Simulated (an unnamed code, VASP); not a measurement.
SbBr2: VASP beside the unnamed code

```
Sb Br
1.0
     5.81806    0.00000    0.00000
     0.00000    5.81806    0.00000
     0.00000    0.00000    5.81806
Sb Br
2 4
Direct
  0.00000 0.00000 0.00000
  0.50000 0.50000 0.50000
  0.25000 0.25000 0.25000
  0.25000 0.75000 0.75000
  0.75000 0.75000 0.25000
  0.75000 0.25000 0.75000
```

Alike in both runs: task single point; functional PBE; k mesh 4 × 4 × 4; occupations gaussian, width 0.1 eV; no spin polarisation.

```csv
,VASP,unnamed code
version,VASP 6.6.1,unnamed code
potentials or method,"VASP PAW PBE potentials, release 64 (Sb, Br)","scalar-relativistic, plane waves, PAW"
plane-wave cutoff (eV),520,420
valence electrons in the cell,38,58
```

|  | VASP | unnamed code | unnamed code less VASP |
| --- | --- | --- | --- |
| gap on the k mesh at the Fermi level (eV) | none | none | - |
| pressure (GPa) | 14.3 | 14.3 | -0.03 |

A gap of «none» marks a metal or a gap that the smearing closes. VASP's potentials hold 38 valence electrons a cell and the unnamed code's 58, so a difference there can come from the potentials and not from the codes.

Neither program's run includes spin-orbit coupling.

Run times:

|  | VASP | unnamed code |
| --- | --- | --- |
| wall time | not given | 2.6 s |
| run on | 1 core | 1 thread |
| processor | Intel Xeon Platinum 8488C (Sapphire Rapids) | Intel Xeon 6975P-C (Granite Rapids) |
| launch command | `mpirun -np 1 vasp_std > vasp.out` | `dft run input.yaml --threads 1 --pin off --max-ram 2560MiB --backend cpu --events-out ev --progress --plain --runs-dir out` |

Each run was timed once on a shared host, so it is rough. A run may also have computed things that aren't shown. The unnamed code was a development build. These times show the scale of the cost.
